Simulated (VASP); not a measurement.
# BN (F-43m) in VASP: a series of runs

BN is run at these levels: LDA; tasks: single point.

All numbers are computed with VASP 6.6.1; they aren't measurements. Logs are shortened: lines on timing, memory, paths and dates and some standing lists are left out, and cuts for length are marked.

### Step 1. The cell of the first run

Symmetry: F-43m, No. 216, cubic system. The conventional cell has a = 3.580 Å, b = 3.580 Å, c = 3.580 Å, α = 90.00°, β = 90.00°, γ = 90.00°. B (site symmetry -43m) has 4 N at 1.55 Å within 2.1 Å. N (site symmetry -43m) has 4 B at 1.55 Å within 2.1 Å.

### Step 2. Single point, LDA

Input file INCAR:

```
PREC = Accurate
ENCUT = 1330
EDIFF = 1E-6
ISMEAR = 0
SIGMA = 0.1
LREAL = False
LASPH = True
NELM = 120
ALGO = Normal
ISIF = 2
LWAVE = False
LCHARG = False
GGA = CA
NBANDS = 11
GGA_COMPAT = False
```

Input file KPOINTS:

```
regular mesh
0
Gamma
  10 10 10
```

Input file POSCAR:

```
BN
1.0
    0.0000000000      1.7900533639      1.7900533639
    1.7900533639      0.0000000000      1.7900533639
    1.7900533639      1.7900533639      0.0000000000
B N
1 1
Direct
    0.0000000000      0.0000000000      0.0000000000
    0.2500000000      0.2500000000      0.2500000000
```

Potentials or basis: VASP PAW LDA potentials, release 64 (B_h, N_h).

The run is started by

```sh
$ cat potpaw_LDA.64/B_h/POTCAR potpaw_LDA.64/N_h/POTCAR > POTCAR
$ mpirun -np 1 vasp_std > vasp.out
```

OUTCAR:

```text
PREC = Accurate
   ENCUT = 1330
   EDIFF = 1E-6
   ISMEAR = 0
   LREAL = False
   LASPH = True
   NELM = 120
   ISIF = 2
   GGA = CA

 ion  position               nearest neighbor table
   1  0.000  0.000  0.000-
   2  0.250  0.250  0.250-

  LATTYP: Found a face centered cubic cell.
 ALAT       =     3.5801067278

  Lattice vectors:

 A1 = (   0.0000000000,   1.7900533639,   1.7900533639)
 A2 = (   1.7900533639,   0.0000000000,   1.7900533639)
 A3 = (   1.7900533639,   1.7900533639,   0.0000000000)

Analysis of symmetry for initial positions (statically):
=====================================================================
 Subroutine PRICEL returns:
 Original cell was already a primitive cell.

 Routine SETGRP: Setting up the symmetry group for a
 face centered cubic supercell.

 Subroutine GETGRP returns: Found 24 space group operations
 (whereof 24 operations were pure point group operations)
 out of a pool of 48 trial point group operations.

The static configuration has the point symmetry T_d .

Analysis of symmetry for dynamics (positions and initial velocities):
=====================================================================
 Subroutine PRICEL returns:
 Original cell was already a primitive cell.

 Routine SETGRP: Setting up the symmetry group for a
 face centered cubic supercell.

 Subroutine GETGRP returns: Found 24 space group operations
 (whereof 24 operations were pure point group operations)
 out of a pool of 48 trial point group operations.

The dynamic configuration has the point symmetry T_d .

 Subroutine INISYM returns: Found 24 space group operations
 (whereof 24 operations are pure point group operations),
 and found     1 'primitive' translations

----------------------------------------------------------------------------------------

                                     Primitive cell

  volume of cell :      11.4717

  direct lattice vectors                    reciprocal lattice vectors
     0.000000000  1.790053364  1.790053364    -0.279321282  0.279321282  0.279321282
     1.790053364  0.000000000  1.790053364     0.279321282 -0.279321282  0.279321282
     1.790053364  1.790053364  0.000000000     0.279321282  0.279321282 -0.279321282

  length of vectors
     2.531517745  2.531517745  2.531517745     0.483798652  0.483798652  0.483798652

  position of ions in fractional coordinates (direct lattice)
     0.000000000  0.000000000  0.000000000
     0.250000000  0.250000000  0.250000000

  ion indices of the primitive-cell ions
   primitive index   ion index
                 1           1
                 2           2

----------------------------------------------------------------------------------------

 KPOINTS: regular mesh

Automatic generation of k-mesh.
 Grid dimensions read from file:
 generate k-points for:   10   10   10

 Generating k-lattice:

  Cartesian coordinates                     Fractional coordinates (reciprocal lattice)
    -0.027932128  0.027932128  0.027932128     0.100000000  0.000000000  0.000000000
     0.027932128 -0.027932128  0.027932128     0.000000000  0.100000000  0.000000000
     0.027932128  0.027932128 -0.027932128     0.000000000  0.000000000  0.100000000

  Length of vectors
     0.048379865  0.048379865  0.048379865

  Shift w.r.t. Gamma in fractional coordinates (k-lattice)
     0.000000000  0.000000000  0.000000000

 Subroutine IBZKPT returns following result:
 ===========================================

 Found     47 irreducible k-points:

 Following reciprocal coordinates:
            Coordinates               Weight
  0.000000  0.000000  0.000000      1.000000
  0.100000  0.000000  0.000000      8.000000
  0.200000  0.000000  0.000000      8.000000
  0.300000  0.000000  0.000000      8.000000
  0.400000  0.000000  0.000000      8.000000
  0.500000  0.000000  0.000000      4.000000
[... 16 lines left out ...]
  0.300000  0.300000  0.000000      6.000000
  0.400000  0.300000  0.000000     24.000000
 [... further k-points ...]
   k-points           NKPTS =     47   k-points in BZ     NKDIM =     47   number of bands    NBANDS=     11
   number of dos      NEDOS =    301   number of ions     NIONS =      2
   total plane-waves  NPLWV =  27000
   dimension x,y,z NGX =    30 NGY =   30 NGZ =   30
   dimension x,y,z NGXF=    60 NGYF=   60 NGZF=   60
   ions per type =               1   1
   NGX,Y,Z   is equivalent  to a cutoff of  19.70, 19.70, 19.70 a.u.
   NGXF,Y,Z  is equivalent  to a cutoff of  39.40, 39.40, 39.40 a.u.
 SYSTEM =  unknown system
   PREC   = accura    normal or accurate (medium, high low for compatibility)
   ISTART =      0    job   : 0-new  1-cont  2-samecut
   ICHARG =      2    charge: 1-file 2-atom 10-const
   ISPIN  =      1    spin polarized calculation?
   LNONCOLLINEAR =      F non collinear calculations
   LSORBIT =      F    spin-orbit coupling
   LASPH  =      T    aspherical Exc in radial PAW
   ENCUT  = 1330.0 eV  97.75 Ry    9.89 a.u.   7.53  7.53  7.53*2*pi/ulx,y,z
   NELM   =    120;   NELMIN=  2; NELMDL= -5     # of ELM steps
   EDIFF  = 0.1E-05   stopping-criterion for ELM
   LREAL  =      F    real-space projection
   EDIFFG = 0.1E-04   stopping-criterion for IOM
   NSW    =      0    number of steps for IOM
   IBRION =     -1    ionic relax: 0-MD 1-quasi-New 2-CG
   NFREE  =      0    steps in history (QN), initial steepest desc. (CG)
   ISIF   =      2    stress and relaxation
   ISYM   =      2    0-nonsym 1-usesym 2-fastsym
   POTIM  = 0.5000    time-step for ionic-motion
   TEBEG  =    0.0;   TEEND  =   0.0 temperature during run
   PSTRESS=    0.0 pullay stress
   NELECT =       8.0000    total number of electrons
   NUPDOWN=      -1.0000    fix difference up-down
   EMIN   =  10.00;   EMAX   =-10.00  energy-range for DOS
   EFERMI =   0.00;   METHOD = LEGACY
   ISMEAR =     0;   SIGMA  =   0.10  broadening in eV -4-tet -1-fermi 0-gaus
   EFERMI_NEDOS =   21; number of points for ismear=-14 and -15
   IALGO  =     38    algorithm
   IMIX   =      4    mixing-type and parameters
     AMIX     =   0.40;   BMIX     =  1.00
     AMIX_MAG =   1.60;   BMIX_MAG =  1.00
  volume/ion in A,a.u.               =       5.74        38.71
  Fermi-wavevector in a.u.,A,eV,Ry     =   1.451762  2.743433 28.675827  2.107614
  Thomas-Fermi vector in A             =   2.569222
   LORBIT       =      0    0 simple, 1 ext, 2 COOP (PROOUT), +10 PAW based schemes
   GGA     = CA    functional components
   LHFCALC =     F    Hartree Fock is set to
   AEXX    =    0.0000 exact exchange contribution
   IVDW    =     0    specifies the selected vdW correction
   LEPSILON=     F    determine dielectric tensor
   LRPA    =     F    only Hartree local field effects (RPA)
 non-spin polarized calculation
 Gauss-broadening in eV      SIGMA  =   0.10
  energy-cutoff  :     1330.00
  volume of cell :       11.47
 maximum number of plane-waves:      1295
   NGX = 15   NGY = 15   NGZ = 15

 number of electron       8.0000000 magnetization

 Free energy of the ion-electron system (eV)
  ---------------------------------------------------
  ext. energy  EPLUGINS =         0.00000000
  ---------------------------------------------------
  free energy    TOTEN  =       -19.42113972 eV

  energy without entropy =      -19.42113972  energy(sigma->0) =      -19.42113972

 E-fermi :   9.6579     XC(G=0): -13.4100

 val. band max:        9.2606645557   @ k =   0.0000   0.0000   0.0000
 cond. band min:      13.6427616347   @ k =   0.5000   0.5000   0.0000
 fundamental gap:      4.3820970790
 Fermi energy:         9.6579404841

 k-point     1 :       0.0000    0.0000    0.0000
  band No.  band energies     occupation
      1     -11.1427      2.00000
      2       9.2607      2.00000
      3       9.2607      2.00000
      4       9.2607      2.00000
      5      18.0853      0.00000
      6      18.0853      0.00000
      7      18.0853      0.00000
      8      20.1756      0.00000
      9      34.3080      0.00000
     10      37.3946      0.00000
     11      37.3946      0.00000

 k-point     2 :       0.1000    0.0000    0.0000
  band No.  band energies     occupation
      1     -10.8932      2.00000
      2       7.9749      2.00000
      3       8.9962      2.00000
      4       8.9962      2.00000
      5      18.4418      0.00000
      6      18.4820      0.00000
      7      18.4820      0.00000
      8      20.8976      0.00000
      9      33.8545      0.00000
     10      34.6130      0.00000
     11      34.6130      0.00000

 k-point     3 :       0.2000    0.0000    0.0000
  band No.  band energies     occupation
      1     -10.1570      2.00000
      2       5.2146      2.00000
      3       8.4046      2.00000
      4       8.4046      2.00000
      5      18.9573      0.00000
      6      19.2974      0.00000
      7      19.2974      0.00000
      8      22.4282      0.00000
      9      33.0188      0.00000
     10      33.1040      0.00000
     11      33.1040      0.00000

 k-point     4 :       0.3000    0.0000    0.0000
  band No.  band energies     occupation
      1      -8.9866      2.00000
      2       2.1915      2.00000
      3       7.8086      2.00000
      4       7.8086      2.00000
      5      19.4168      0.00000
      6      19.8672      0.00000
      7      19.8672      0.00000
      8      23.6803      0.00000
      9      32.5720      0.00000
     10      33.3695      0.00000
     11      33.3695      0.00000

 k-point     5 :       0.4000    0.0000    0.0000
  band No.  band energies     occupation
      1      -7.5709      2.00000
      2      -0.4477      2.00000
      3       7.3997      2.00000
      4       7.3997      2.00000
      5      19.7418      0.00000
      6      20.0018      0.00000
      7      20.0018      0.00000
      8      24.3605      0.00000
      9      32.6264      0.00000
     10      35.0786      0.00000
     11      35.0786      0.00000
[... 211 lines left out ...]
 k-point    21 :      -0.3000    0.2000    0.0000
  band No.  band energies     occupation
      1      -7.2968      2.00000
      2       0.9426      2.00000
      3       4.1680      2.00000
      4       7.1094      2.00000
      5      19.0889      0.00000
      6      21.3440      0.00000
      7      21.9723      0.00000
      8      24.3788      0.00000
      9      30.9031      0.00000
     10      31.8142      0.00000
     11      36.3386      0.00000

 k-point    22 :      -0.2000    0.2000    0.0000
  band No.  band energies     occupation
      1      -8.6000      2.00000
      2       3.0093      2.00000
      3       4.8704      2.00000
      4       7.9201      2.00000
      5      19.9342      0.00000
      6      20.2894      0.00000
      7      20.9095      0.00000
      8      23.3312      0.00000
      9      30.6612      0.00000
     10      31.6156      0.00000
     11      36.4245      0.00000

 k-point    23 :       0.3000    0.3000    0.0000
  band No.  band energies     occupation
      1      -8.2857      2.00000
      2       4.0509      2.00000
      3       5.4653      2.00000
      4       5.4653      2.00000
      5      15.3908      0.00000
      6      20.1645      0.00000
      7      24.1485      0.00000
      8      24.1485      0.00000
      9      28.2478      0.00000
     10      36.9787      0.00000
     11      41.5719      0.00000

 k-point    24 :       0.4000    0.3000    0.0000
  band No.  band energies     occupation
      1      -7.2357      2.00000
      2       2.4319      2.00000
      3       4.6060      2.00000
      4       5.0444      2.00000
      5      15.3381      0.00000
      6      19.9899      0.00000
      7      24.9658      0.00000
      8      25.0085      0.00000
      9      29.1708      0.00000
     10      36.6690      0.00000
     11      41.3954      0.00000

 [... further k-points ...]
[... 5 lines left out ...]
  --------------------------------------------------------------------------------------
  -------------------------------------------------------------------------------------
  Total        0.0609377      0.0609377      0.0609377      0.0000000      0.0000000     -0.0000000
  in kB        8.5107710      8.5107710      8.5107710      0.0000000      0.0000000     -0.0000000
  external PRESSURE =       8.5107710 kB  Pullay stress =       0.0000000 kB

 VOLUME and BASIS-vectors are now :
 -----------------------------------------------------------------------------
  energy-cutoff  :     1330.00
  volume of cell :       11.47
      direct lattice vectors                 reciprocal lattice vectors
     0.000000000  1.790053364  1.790053364    -0.279321282  0.279321282  0.279321282
     1.790053364  0.000000000  1.790053364     0.279321282 -0.279321282  0.279321282
     1.790053364  1.790053364  0.000000000     0.279321282  0.279321282 -0.279321282

 POSITION                                       TOTAL-FORCE (eV/Angst)
 -----------------------------------------------------------------------------------
      0.00000      0.00000      0.00000        -0.000000     -0.000000     -0.000000
      0.89503      0.89503      0.89503         0.000000      0.000000      0.000000
 -----------------------------------------------------------------------------------
    total drift:                                0.000000      0.000000     -0.000000

  FREE ENERGIE OF THE ION-ELECTRON SYSTEM (eV)
  ---------------------------------------------------
  free  energy   TOTEN  =       -19.4211397230 eV

  energy  without entropy=      -19.4211397230  energy(sigma->0) =      -19.42113972
```

Run time: 21 s. Hardware: 1 thread of AMD EPYC 7R43 (Zen 3), shared host; peak memory 0.12 GiB.

What came out:

| Property | Result |
| --- | --- |
| Free energy | -19.4211 eV |
| Pressure | 0.9 GPa |
| Band gap on the k mesh | 4.38 eV (least direct gap 8.82 eV) |

A k mesh can miss the band edges.

### Step 3. Single point, LDA

Input file INCAR:

```
SYSTEM = BN
ALGO = Normal
EDIFF = 1E-6
ENCUT = 1330
GGA = CA
GGA_COMPAT = .FALSE.
ISIF = 2
ISMEAR = 0
LASPH = .TRUE.
LCHARG = .FALSE.
LREAL = .FALSE.
LWAVE = .FALSE.
NBANDS = 11
NELM = 120
PREC = Accurate
SIGMA = 0.02
```

Input file KPOINTS:

```
k-points
0
G
  12 12 12
  0 0 0
```

Input file POSCAR:

```
BN
1.0
    0.0000000000      1.7899143218      1.7899143218
    1.7899143218      0.0000000000      1.7899143218
    1.7899143218      1.7899143218      0.0000000000
B N
1 1
Direct
    0.0000000000      0.0000000000      0.0000000000
    0.2500000000      0.2500000000      0.2500000000
```

Potentials or basis: VASP PAW LDA potentials, release 64 (B_h, N_h).

The run is started by

```sh
$ cat potpaw_LDA.64/B_h/POTCAR potpaw_LDA.64/N_h/POTCAR > POTCAR
$ mpirun -np 1 vasp_std > vasp.out
```

It took 44 s on 1 thread of Intel Xeon Platinum 8259CL at 2.50GHz (Skylake/Cascade Lake), shared host; peak memory 0.16 GiB.

The run converged. Its results:

- Free energy: -19.4211 eV
- Pressure: 0.9 GPa
- Band gap on the k mesh: 4.38 eV (least direct gap 8.83 eV)

Levels at points of the mesh, in eV from the valence-band top:
| k point | band 1 | band 2 | band 3 | band 4 | band 5 | band 6 | band 7 | band 8 | band 9 |
| --- | --- | --- | --- | --- | --- | --- | --- | --- | --- |
| (0.00, 0.00, 0.00) | -20.41 | 0.00 | 0.00 | 0.00 | 8.83 | 8.83 | 8.83 | 10.92 | 25.05 |
| (0.50, 0.00, 0.00) | -15.98 | -10.99 | -2.00 | -2.00 | 10.60 | 10.73 | 10.73 | 15.31 | 23.51 |
| (0.50, 0.50, 0.00) | -14.56 | -9.08 | -5.07 | -5.07 | 4.38 | 9.32 | 18.15 | 18.15 | 21.01 |
